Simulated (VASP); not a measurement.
Input of a VASP 6.6.1 run:

File INCAR:

```
PREC     = Accurate       # precision mode
ENCUT    = 520            # plane-wave cutoff, eV
EDIFF    = 1E-6           # SCF threshold, eV
ISMEAR   = 0              # smearing method
SIGMA    = 0.01           # smearing width, eV
LREAL    = False          # projectors in reciprocal space
LASPH    = True           # aspherical terms in the spheres
NELM     = 80             # most SCF steps
ALGO     = Normal         # electronic algorithm
ISIF     = 2              # what is computed and relaxed
LWAVE    = False          # write WAVECAR
LCHARG   = True           # write CHGCAR
GGA      = PE             # functional
LELF     = True           # ELF
LVHAR    = True         
NBANDS   = 25             # bands
```

Contents of KPOINTS:

```
Automatic mesh
0
Gamma
  1 1 1
```

Contents of POSCAR:

```
TlBr3
1.0
   12.8400000000      0.0000000000      0.0000000000
    0.0000000000     13.4300000000      0.0000000000
    0.0000000000      0.0000000000      9.0000000000
Tl Br
1 3
Direct
    0.4501246100      0.5000945600      0.5000000000
    0.6494353600      0.5000915900      0.5000000000
    0.3504719600      0.6651206300      0.5000000000
    0.3504672900      0.3350707400      0.5000000000
```

Potentials or basis: VASP PAW PBE potentials, release 64 (Tl_d, Br).

Command:

```console
$ cat potpaw_PBE.64/Tl_d/POTCAR potpaw_PBE.64/Br/POTCAR > POTCAR
$ mpirun -np 1 vasp_gam > vasp.out
```

Question: Predict the largest force.

Answer: 0.227 eV/Å.

Question: What does it give for the gap between the frontier levels?

Answer: 2.39 eV.

Forces on the atoms (eV/Å):
```
Tl   0.002  0.000  0.000
Br  -0.227  0.000  0.000
Br   0.112 -0.195  0.000
Br   0.112  0.195  0.000
```

Caveat: spin-orbit coupling is left out, which moves the levels of the heavy elements.

The PBE single point behind this (4 atoms in its input) took 2.6 min on one MPI rank of AMD EPYC 7R43 (Zen 3). The host was shared, so the time is rough.
